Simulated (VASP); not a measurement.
## Nb3Si2O: single point with PBE

Crystal: Nb3Si2O.

```
Nb Si O
1.0
     4.10543    0.00000    0.00000
     0.00000    4.10543    0.00000
     0.00000    0.00000    5.58223
Nb Si O
3 2 1
Direct
  0.50000 0.00000 0.00000
  0.00000 0.50000 0.00000
  0.00000 0.00000 0.50000
  0.50000 0.50000 0.70079
  0.50000 0.50000 0.29921
  0.00000 0.00000 0.00000
```

```yaml
Program: VASP 6.6.1
Task: single point
Functional: PBE
Potentials_or_basis: VASP PAW PBE potentials, release 64 (Nb_sv, Si, O)
Cutoff: 600 eV
k_mesh: 4 × 4 × 3
Occupations: gaussian, width 0.2 eV
Spin: no spin polarisation
Dipole_correction: no
Further_INCAR_settings: ALGO = Normal; EDIFF = 1e-06; NBANDS = 36
```

- Pressure: -0.3 GPa
- Largest force: 0.014 eV/Å
- Band gap on the k mesh: zero (an odd number of electrons rules out a gap without spin polarisation)

Forces on the atoms (eV/Å):
```
Nb   0.000  0.000  0.000
Nb   0.000  0.000  0.000
Nb   0.000  0.000  0.000
Si   0.000  0.000 -0.014
Si   0.000  0.000  0.014
O    0.000  0.000  0.000
```

Levels at points of the mesh, in eV from the Fermi level:
| k point | band 25 | band 26 | band 27 | band 28 | band 29 | band 30 |
| --- | --- | --- | --- | --- | --- | --- |
| (0.00, 0.00, 0.00) | -1.40 | -1.40 | 0.00 | 0.21 | 0.21 | 0.97 |
| (0.50, 0.00, 0.00) | -0.70 | -0.66 | -0.57 | -0.37 | -0.11 | 0.90 |
| (0.50, 0.50, 0.00) | -1.46 | -0.38 | 0.86 | 0.92 | 1.04 | 1.43 |

It took 87 s on 1 thread of Intel Xeon 8481C (shared host), peak memory 0.25 GiB.

Caveat: the k points lie up to 0.38 Å⁻¹ apart, too coarse for converged energies and pressures of a metal; an odd number of electrons without spin polarisation forces a metal; a magnetic or distorted state may lie lower.
